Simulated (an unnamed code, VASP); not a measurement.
## One calculation of CaF2, two programs

```
Ca F
1.0
     0.00000    2.80823    2.58357
     2.80823    0.00000    2.58357
     2.80823    2.80823    0.00000
Ca F
1 2
Direct
  0.00000 0.00000 0.00000
  0.25000 0.25000 0.25000
  0.75000 0.75000 0.75000
```

Alike in both runs: task single point; functional PBE; k mesh 10 × 10 × 10; occupations gaussian, width 0.05 eV; no spin polarisation.

|  | VASP | unnamed code |
| --- | --- | --- |
| version | VASP 6.6.1 | unnamed code |
| potentials or method | VASP PAW PBE potentials, release 64 (Ca_sv, F), cutoff 600 eV | scalar-relativistic, plane waves, PAW |
| valence electrons in the cell | 24 | 24 |

VASP gave:

| Quantity | Value |
| --- | --- |
| gap on the k mesh at the Fermi level (eV) | 6.80 |
| least direct gap on the mesh (eV) | 6.99 |
| pressure (GPa) | 2.4 |
| traceless stress, the component that is largest in VASP (GPa) | 6.56 |

Problem. Which values does the unnamed code return?

Solution. gap on the k mesh at the Fermi level (eV): 6.82; least direct gap on the mesh (eV): 7.01; pressure (GPa): 2.2; traceless stress, the component that is largest in VASP (GPa): 6.61.

The functional is the same, so the differences come from potentials, cutoffs and numerics.

Cost of the runs:

|  | VASP | unnamed code |
| --- | --- | --- |
| wall time | not given | 8.8 s |
| run on | 1 core | 1 thread |
| processor | Intel Xeon 8259CL | Intel Xeon at 2.5 GHz (Skylake/Cascade Lake) |
| launch command | `mpirun -np 1 vasp_std > vasp.out` | `dft run input.yaml --threads 1 --pin off --max-ram 2560MiB --backend cpu --events-out ev --progress --plain --runs-dir out` |

Each time is that of a single run on a host shared with other jobs, which can slow it. A time includes anything else that the run computed. The unnamed code was a development build. These times show the scale of the cost.
